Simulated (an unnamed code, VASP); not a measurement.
Two plane-wave programs on AlN

```
Al N
1.0
     3.11100    0.00000    0.00000
    -1.55550    2.69421    0.00000
     0.00000    0.00000    4.97800
Al N
2 2
Cartesian
  0.0000 1.7961 0.0000
  1.5555 0.8981 2.4890
  0.0000 1.4961 1.9165
  1.5555 0.8981 4.4055
```

Alike in both runs: task single point; functional r2SCAN; k mesh 12 × 12 × 6; occupations gaussian, width 0.05 eV; no spin polarisation.

|  | VASP | unnamed code |
| --- | --- | --- |
| version | VASP 6.6.1 | unnamed code |
| potentials or method | VASP PAW PBE potentials, release 64 (Al, N) | scalar-relativistic, plane waves, PAW |
| plane-wave cutoff (eV) | 520 | 500 |
| valence electrons in the cell | 16 | 16 |

```csv
,VASP,unnamed code,unnamed code less VASP
gap on the k mesh at the Fermi level (eV),4.39,4.35,-0.035
least direct gap on the mesh (eV),4.39,4.35,-0.035
pressure (GPa),3.6,3.9,+0.29
"traceless stress, the component that is largest in VASP (GPa)",13.64,13.38,-0.256
rms of the force components (eV/Å),1.267,1.250,-0.0166
```

VASP's potentials were made for PBE, not for r2SCAN. Atom by atom the forces differ by 0.017 eV/Å (rms over components).

Cost of the runs:

- unnamed code: 21 s of wall time on 1 thread of an Intel Xeon Platinum 8259CL (Skylake/Cascade Lake), started by `dft run input.yaml --threads 1 --pin off --max-ram 2560MiB --backend cpu --events-out ev --progress --plain --runs-dir out`.

Each time is that of a single run on a shared host, so it is rough. A run may also have computed things that aren't shown. The unnamed code was a development build. These times show the scale of the cost.
